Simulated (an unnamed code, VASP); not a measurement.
# NbH2: VASP beside the unnamed code

```xyz
3
Lattice="-0.1792 2.1728 2.1728 2.1728 -0.1792 2.1728 2.1728 2.1728 -0.1792" Properties=species:S:1:pos:R:3 pbc="T T T"
Nb    0.0000    0.0000    0.0000
H     1.0416    1.0416    1.0416
H     3.1248    3.1248    3.1248
```

Alike in both runs: task single point; functional PBEsol; k mesh 16 × 16 × 16; occupations gaussian, width 0.15 eV; no spin polarisation.

|  | VASP | unnamed code |
| --- | --- | --- |
| version | VASP 6.6.1 | unnamed code |
| potentials or method | VASP PAW PBE potentials, release 64 (Nb_sv, H) | scalar-relativistic, plane waves, PAW |
| plane-wave cutoff (eV) | 520 | 520 |
| valence electrons in the cell | 15 | 15 |

```csv
,VASP,unnamed code,unnamed code less VASP
gap on the k mesh at the Fermi level (eV),none,none,-
pressure (GPa),3.3,3.8,+0.48
"traceless stress, the component that is largest in VASP (GPa)",13.16,13.20,+0.041
rms of the force components (eV/Å),0.478,0.480,+0.0014
```

VASP's potentials were made for PBE, not for PBEsol. Atom by atom the forces differ by 0.001 eV/Å (rms over components). A gap of «none» marks a metal or a gap that the smearing closes. With one functional, cell and mesh, what is left measures potentials, basis and numerics.

Run times:

- unnamed code: 16 s of wall time on 1 thread of an Arm Neoverse N1, started by `dft run input.yaml --threads 1 --pin off --max-ram 2048MiB --backend cpu --events-out ev --progress --plain --runs-dir out`.

Each time is that of a single run on a host shared with other jobs, which can slow it. A run may also have computed things that aren't shown. The unnamed code was a development build.
